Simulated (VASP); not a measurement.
Here is a VASP 6.6.1 calculation.

File INCAR:

```
PREC     = Accurate       # precision mode
ENCUT    = 500            # plane-wave cutoff, eV
EDIFF    = 1E-6           # SCF threshold, eV
ISMEAR   = -1             # smearing method
SIGMA    = 0.05           # smearing width, eV
LREAL    = F              # projectors in reciprocal space
LASPH    = T              # aspherical terms in the spheres
NELM     = 120            # most SCF steps
ALGO     = Normal         # electronic algorithm
ISIF     = 2              # what is computed and relaxed
LWAVE    = F              # write WAVECAR
LCHARG   = T              # write CHGCAR
GGA      = CA             # functional
LELF     = T              # ELF
LVHAR    = T            
NBANDS   = 8              # bands
GGA_COMPAT= F
```

KPOINTS

```
Automatic mesh
0
Gamma
  17 17 17
```

POSCAR

```
Sb
1.0
   -1.8954189718      1.8954189718      1.8954189718
    1.8954189718     -1.8954189718      1.8954189718
    1.8954189718      1.8954189718     -1.8954189718
Sb
1
Direct
    0.0000000000      0.0000000000      0.0000000000
```

Potentials or basis: VASP PAW LDA potentials, release 64 (Sb).

Run with:

```bash
$ cat potpaw_LDA.64/Sb/POTCAR > POTCAR
$ mpirun -np 1 vasp_std > vasp.out
```

(1) Predict the pressure.

(2) Predict the band gap on the k mesh.

Results:

(1) -4.0 GPa.

(2) zero (an odd number of electrons rules out a gap without spin polarisation).

Caveat: the cell stands under tension; spin-orbit coupling is left out, which moves the levels of the heavy elements; an odd number of electrons without spin polarisation forces a metal; a magnetic or distorted state may lie lower.

Timing: the LDA single point behind this took 11 s of wall time on one MPI rank of Intel Xeon 8481C. The host was shared with other jobs.
